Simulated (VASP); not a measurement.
Runs of VASP 6.6.1 on GaN. The structure is that of space group Fm-3m (No. 225), or close to it. The cells are those of the table. 

```tsv
level	potentials or basis	spin	cell	k mesh	cutoff (eV)	grid for exact exchange (PRECFOCK)	share of exact exchange	screening parameter	gap on the mesh (eV)	pressure (GPa)	moment (μB)
r2SCAN	VASP PAW PBE potentials, release 64 (Ga_d, N_h)	off	a = 3.020 Å, angles 60.0°, 2 atoms	11 × 11 × 11	1460	-	-	-	1.04	-7.6	-
PBE-based screened hybrid with 25 % exact exchange	VASP PAW PBE potentials, release 64 (Ga_d, N)	off	a = 3.020 Å, angles 60.0°, 2 atoms	6 × 6 × 6	520	Normal	0.25	0.4 1/Å	1.21	-7.6	-
LDA	VASP PAW LDA potentials, release 64 (Ga_d, N_h)	non-collinear, zero start, SOC	a = 3.020 Å, angles 60.0°, 2 atoms	8 × 8 × 8	1330	-	-	-	-	(b)	0.00
HSE06	VASP PAW PBE potentials, release 64 (Ga_d, N)	off	a = 3.020 Å, angles 60.0°, 2 atoms	6 × 6 × 6	520	Normal	0.25	0.2079 1/Å	(c)	-9.0	-
HSE06	VASP PAW PBE potentials, release 64 (Ga_d, N)	off	a = 2.999 Å, angles 60.0°, 2 atoms	6 × 6 × 6	520	Normal	0.25	0.2079 1/Å	1.76	-4.6	-
PBE-based screened hybrid with 25 % exact exchange	VASP PAW PBE potentials, release 64 (Ga_d, N)	off	a = 3.020 Å, angles 60.0°, 2 atoms	6 × 6 × 6	520	Normal	0.25	0.3 1/Å	(d)	-8.4	-
HSE06	VASP PAW PBE potentials, release 64 (Ga_d, N)	off	a = 3.020 Å, angles 60.0°, 2 atoms	8 × 8 × 8	520	Normal	0.25	0.2079 1/Å	1.65	(a)	-
PBE0	VASP PAW PBE potentials, release 64 (Ga_d, N)	non-collinear, zero start, SOC	a = 3.020 Å, angles 60.0°, 2 atoms	5 × 5 × 5	520	Normal	0.25	-	-	-9.5	0.00
```

Alike in all rows: task single point; smearing fermi-dirac 0.05 eV.

**Question.** Fill in the values left out.

**Answer.** (a) -8.9; (b) -12.6; (c) 1.61; (d) 1.39.

Caveats: some runs use coarse meshes; the PAW data sets were made with another functional, which shifts forces and pressure a little (at least some runs); the cell stands under tension (at least some runs); an odd mesh through Γ misses points on the zone boundary, where band edges can lie (at least some runs).

A k mesh can miss the band edges, and rows without SOC leave out spin-orbit coupling on Ga.

Timing: 8 timed runs behind this (inputs of 2 atoms) took 1.9 to 54 min of wall time each (median 29 min), on 1 to 2 MPI ranks of various AMD EPYC and Intel Xeon processors. Of these: LDA single point with spin-orbit coupling, 1.9 min on one MPI rank; r2SCAN single point, 3 min on one MPI rank; HSE06 single point (3 runs), 27 to 53 min each on 1 to 2 MPI ranks; PBE0 single point with spin-orbit coupling, 54 min on one MPI rank. Launch command of the longest: `mpirun -np 1 vasp_ncl > vasp.out`. The times give a sense of scale, and aren't a controlled comparison. The hosts were shared with other jobs, which can slow a run.
